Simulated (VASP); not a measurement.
Input of a VASP 6.6.1 run:

INCAR

```
SYSTEM = CmTlO2
ALGO     = Normal         ! electronic algorithm
EDIFF    = 1E-7           ! SCF threshold, eV
ENCUT    = 520            ! plane-wave cutoff, eV
GGA      = PS             ! functional
ISIF     = 2              ! what is computed and relaxed
ISMEAR   = 0              ! smearing method
ISPIN    = 2              ! spin polarisation
LASPH    = .True.         ! aspherical terms in the spheres
LCHARG   = .False.        ! write CHGCAR
LMAXMIX  = 6              ! l up to which the mixer works
LORBIT   = 11             ! projections on sites
LREAL    = .False.        ! projectors in reciprocal space
LWAVE    = .False.        ! write WAVECAR
MAGMOM   = 0 6.89 0 0     ! initial moments
NBANDS   = 34             ! bands
NELM     = 150            ! most SCF steps
PREC     = Accurate       ! precision mode
SIGMA    = 0.05           ! smearing width, eV
```

File KPOINTS:

```
k-points
0
Gamma
  10 10 10
  0 0 0
```

File POSCAR:

```
CmTlO2
1.0
    1.7869678685      1.0317063800      6.3472276651
   -1.7869678685      1.0317063800      6.3472276651
    0.0000000000     -2.0634127597      6.3472276652
Tl Cm O
1 1 2
Direct
    0.5000000000      0.5000000000      0.5000000000
    0.0000000000      0.0000000000      0.0000000000
    0.2738902159      0.2738902159      0.2738902159
    0.7261097841      0.7261097841      0.7261097841
```

Potentials or basis: VASP PAW PBE potentials, release 64 (Tl_d, Cm, O).

Launch:

```bash
$ cat potpaw_PBE.64/Tl_d/POTCAR potpaw_PBE.64/Cm/POTCAR potpaw_PBE.64/O/POTCAR > POTCAR
$ mpirun -np 1 vasp_std > vasp.out
```

Problem. Predict the largest force.

Solution. 0.027 eV/Å.

Problem. Estimate the site moments.

Solution. Tl +0.02; Cm +6.65; O +0.01 μB.

Problem. Predict the band gap on the k mesh.

Solution. 0.11 eV (least direct gap 0.18 eV).

Forces on the atoms (eV/Å):
```
Tl   0.000  0.000  0.000
Cm   0.000  0.000  0.000
O    0.000  0.000  0.027
O    0.000  0.000 -0.027
```

Caveat: the magnetic or orbital state may not be the lowest; the PAW data sets were made with another functional, which shifts forces and pressure a little; spin-orbit coupling is left out, which moves the levels of the heavy elements. A k mesh can miss the band edges.

The PBEsol single point behind this (4 atoms in its input) took 50 min of wall time on one MPI rank of AMD EPYC 7R43 (Zen 3). The host was shared with other jobs, which can slow a run.
